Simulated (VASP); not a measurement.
Ge3PbO, 5 atoms in the cell. Symmetry: Pm-3m, No. 221, cubic system. The conventional cell has a = 4.541 Å, b = 4.541 Å, c = 4.541 Å, α = 90.00°, β = 90.00°, γ = 90.00°. Pb (site symmetry m-3m) has 12 Ge at 3.21 Å and 8 O at 3.93 Å within 4.2 Å. Within 3.0 Å of O (site symmetry m-3m) lie 6 Ge at 2.27 Å. Ge (site symmetry 4/mmm) has 2 O at 2.27 Å within 3.0 Å. 

```yaml
Program: VASP 6.6.1
Task: single point
Functional: PBEsol
Potentials_or_basis: VASP PAW PBE potentials, release 64 (Pb_d, O, Ge_d)
Cutoff: 600 eV
k_mesh: 4 × 4 × 4
Occupations: gaussian, width 0.05 eV
Spin: no spin polarisation
Dipole_correction: no
Further_INCAR_settings: ALGO = Normal; EDIFF = 1e-06; NBANDS = 39
```

Potentials or basis: VASP PAW PBE potentials, release 64 (Pb_d, O, Ge_d).

The run is started by

```bash
$ cat potpaw_PBE.64/Pb_d/POTCAR potpaw_PBE.64/O/POTCAR potpaw_PBE.64/Ge_d/POTCAR > POTCAR
$ mpirun -np 1 vasp_std > vasp.out
```

Hardware: 1 thread of Intel Xeon 8481C, on a shared host.

Task: Estimate the wall time of this run.

Result: Wall time 24 s on 1 thread of Intel Xeon 8481C, with other jobs on the host, peak memory 0.22 GiB. Counts: scf iterations 14, k points 10.
